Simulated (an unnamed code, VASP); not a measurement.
## SbAu: VASP beside the unnamed code

```
Sb Au
1.0
     3.54742    0.00000    0.00000
     0.00000    3.54742    0.00000
     0.00000    0.00000    3.54742
Sb Au
1 1
Direct
  0.50000 0.50000 0.50000
  0.00000 0.00000 0.00000
```

Alike in both runs: functional r2SCAN; k mesh 5 × 5 × 5; no spin polarisation.

The unnamed code relaxed the structure, and its values are those at the end. VASP's run is a single point on that final structure, the one shown.

```csv
,VASP,unnamed code
version,VASP 6.6.1,unnamed code
potentials or method,"VASP PAW PBE potentials, release 64 (Sb, Au), cutoff 550 eV",PAW plane waves
occupations,"fermi-dirac, width 0.1 eV",fermi-dirac
valence electrons in the cell,16,34
```

The unnamed code gave:

| Item | Value |
| --- | --- |
| gap on the k mesh at the Fermi level (eV) | none |
| pressure (GPa) | 0.0 |

Problem. Which values does VASP return?

Solution. gap on the k mesh at the Fermi level (eV): none; pressure (GPa): -0.2.

VASP's potentials were made for PBE, not for r2SCAN. A gap of «none» marks a metal or a gap that the smearing closes. VASP's potentials hold 16 valence electrons a cell and the unnamed code's 34, so a difference there can come from the potentials and not from the codes.

Neither program's run includes spin-orbit coupling.
